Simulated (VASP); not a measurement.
Here is a VASP 6.6.1 calculation.

The input INCAR:

```
PREC = Accurate
ENCUT = 520
EDIFF = 1E-7
ISMEAR = 0
SIGMA = 0.02
LREAL = F
LASPH = T
NELM = 120
ALGO = Normal
ISIF = 2
LWAVE = F
LCHARG = F
GGA = PS
IBRION = 2
NSW = 60
EDIFFG = -0.002
GGA_COMPAT = F
NELMIN = 4
```

KPOINTS

```
Automatic mesh
0
Gamma
  6 6 6
```

POSCAR

```
MgS
1.0
    0.0000000000      2.8096843856      2.8680870604
    2.8096843856      0.0000000000      2.8680870604
    2.8096843856      2.8096843856      0.0000000000
Mg S
1 1
Direct
    0.0000000000      0.0000000000      0.0000000000
    0.2500000000      0.2500000000      0.2500000000
```

Potentials or basis: VASP PAW PBE potentials, release 64 (Mg, S).

Command:

```console
$ cat potpaw_PBE.64/Mg/POTCAR potpaw_PBE.64/S/POTCAR > POTCAR
$ mpirun -np 1 vasp_std > vasp.out
```

**Question.** What does it give for the band gap on the k mesh?

**Answer.** 3.29 eV.

Stress tensor (GPa, compression positive):
```
-0.14  0.00  0.00
 0.00 -0.14  0.00
 0.00  0.00 -0.58
```

Caveat: the cell differs from its parent crystal (strained cell); the PAW data sets were made with another functional, which shifts forces and pressure a little. A k mesh can miss the band edges.

A run of the PBEsol relaxation behind this (2 atoms in its input) took 13 s on one MPI rank of Intel Xeon 8481C. The host was shared with other jobs, which can slow a run.
